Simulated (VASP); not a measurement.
Input of a VASP 6.6.1 run:

File INCAR:

```
SYSTEM = SrBi2O6
ALGO = Normal
EDIFF = 1E-6
ENCUT = 520
GGA = PE
GGA_COMPAT = .FALSE.
ISIF = 2
ISMEAR = 1
LASPH = .TRUE.
LCHARG = .FALSE.
LREAL = .FALSE.
LWAVE = .FALSE.
NBANDS = 48
NELM = 120
PREC = Accurate
SIGMA = 0.079
```

KPOINTS

```
k-points
0
G
  3 3 3
  0 0 0
```

POSCAR

```
SrBi2O6
1.0
    2.8392800000      4.8864120000     -0.0161820000
   -2.7564010000      4.8385620000     -0.0465560000
    0.0292740000     -0.0349100000      5.4184270000
Sr Bi O
1 2 6
Direct
    0.0154389028      0.9870775138      0.9812829836
    0.3125350155      0.3306042886      0.4903522840
    0.6808151721      0.6577980371      0.4885996243
    0.6556178724      0.3376076548      0.2862391374
    1.0247688495      0.6185999382      0.2376097986
    0.3763685310      0.9854251857      0.2505747241
    0.9722293298      0.3535335658      0.7241232047
    0.3310334541      0.6681504103      0.6815533722
    0.6131850336     -0.0049675519      0.7286135424
```

Potentials or basis: VASP PAW PBE potentials, release 64 (Sr_sv, Bi_d, O).

Run with:

```console
$ cat potpaw_PBE.64/Sr_sv/POTCAR potpaw_PBE.64/Bi_d/POTCAR potpaw_PBE.64/O/POTCAR > POTCAR
$ mpirun -np 1 vasp_std > vasp.out
```

(1) What does it give for the band gap on the k mesh?

(2) Estimate the largest force.

Results:

(1) 0.83 eV (least direct gap 0.98 eV).

(2) 2.147 eV/Å.

Caveat: the k points lie up to 0.43 Å⁻¹ apart; spin-orbit coupling is left out, which moves the levels of the heavy elements; forces of over 1 eV/Å act on the atoms, so gaps and moduli don't describe the material at rest.

Run time: the PBE single point behind this (9 atoms in its input) took 2.5 min (wall time) on one MPI rank of Intel Xeon (Emerald Rapids). The host was shared, so the time is rough.
